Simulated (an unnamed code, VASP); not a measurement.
Ti2S in VASP and in the unnamed code

```
CELL_PARAMETERS angstrom
3.66953 0.00000 0.00000
-1.83477 3.17791 0.00000
0.00000 0.00000 18.48290
ATOMIC_POSITIONS crystal
S 0.00000 0.00000 0.50000
Ti 0.33333 0.66667 0.56717
Ti 0.66667 0.33333 0.43283
```

Change from the starting cell: plane stretched by 1.1.

Alike in both runs: task single point; functional PBEsol; k mesh 15 × 15 × 1; occupations fermi-dirac, width 0.03 eV; no spin polarisation.

```csv
,VASP,unnamed code
version,VASP 6.6.1,unnamed code
potentials or method,"VASP PAW PBE potentials, release 64 (S, Ti_sv), cutoff 400 eV","all-electron LAPW, scalar-relativistic"
```

```csv
,VASP,unnamed code,unnamed code less VASP
rms of the force components (eV/Å),0.738,0.755,+0.0166
```

VASP's potentials were made for PBE, not for PBEsol. Atom by atom the forces differ by 0.017 eV/Å (rms over components). The unnamed code ran all-electron here, and VASP with PAW potentials.

How long it took:

|  | VASP | unnamed code |
| --- | --- | --- |
| wall time | not given | 32 s |
| run on | 1 core | 1 thread |
| processor | Intel Xeon 8481C | Intel Xeon 6975P-C (Granite Rapids) |
| launch command | `mpirun -np 1 vasp_std > vasp.out` | `dft run input.yaml --threads 1 --pin off --max-ram 3584MiB --backend cpu --events-out ev --progress --plain --runs-dir out` |

Each time is that of a single run on a shared host, so it is rough. A time includes anything else that the run computed. The unnamed code was a development build.
